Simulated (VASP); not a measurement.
The system is LaS.

```
La S
1.0
     3.53153    0.00000    0.00000
     0.00000    3.53153    0.00000
     0.00000    0.00000    3.53153
La S
1 1
Direct
  0.00000 0.00000 0.00000
  0.50000 0.50000 0.50000
```

| Item | Value |
| --- | --- |
| Program | VASP 6.6.1 |
| Task | relaxation of cell and atoms |
| Functional | LDA |
| Potentials or basis | VASP PAW LDA potentials, release 64 (La, S) |
| Cutoff | 500 eV |
| k mesh | 12 × 12 × 12 |
| Occupations | gaussian, width 0.05 eV |
| Spin | no spin polarisation |

At the start: pressure -3.0 GPa; volume 22.02 Å³/atom.

Problem. Where does the relaxation end?

Solution. Over 3 steps the energy falls by 7.0 meV/atom and the volume is 21.29 Å³/atom (-3.3 %); space group Pm-3m (No. 221, to 0.1 Å) before and after.

Step by step:
| step | energy change (eV) | largest force (eV/Å) | pressure (GPa) | volume (Å³) |
| --- | --- | --- | --- | --- |
| 1 | 0.0000 | 0.0000 | -2.98 | 44.04 |
| 2 | -0.0052 | 0.0000 | 2.62 | 41.48 |
| 3 | -0.0140 | 0.0000 | -0.02 | 42.58 |

Final structure:
```
CELL_PARAMETERS angstrom
3.49209 0.00000 0.00000
0.00000 3.49209 0.00000
0.00000 0.00000 3.49209
ATOMIC_POSITIONS crystal
La 0.00000 0.00000 0.00000
S 0.50000 0.50000 0.50000
```

Caveat: an odd number of electrons without spin polarisation forces a metal; a magnetic or distorted state may lie lower.

Time and hardware: the LDA cell relaxation behind this (2 atoms in its input) took 72 s (wall time) on one MPI rank of Intel Xeon 8481C. The command was `mpirun -np 1 vasp_std > vasp.out`. The host was shared, so the time is rough.
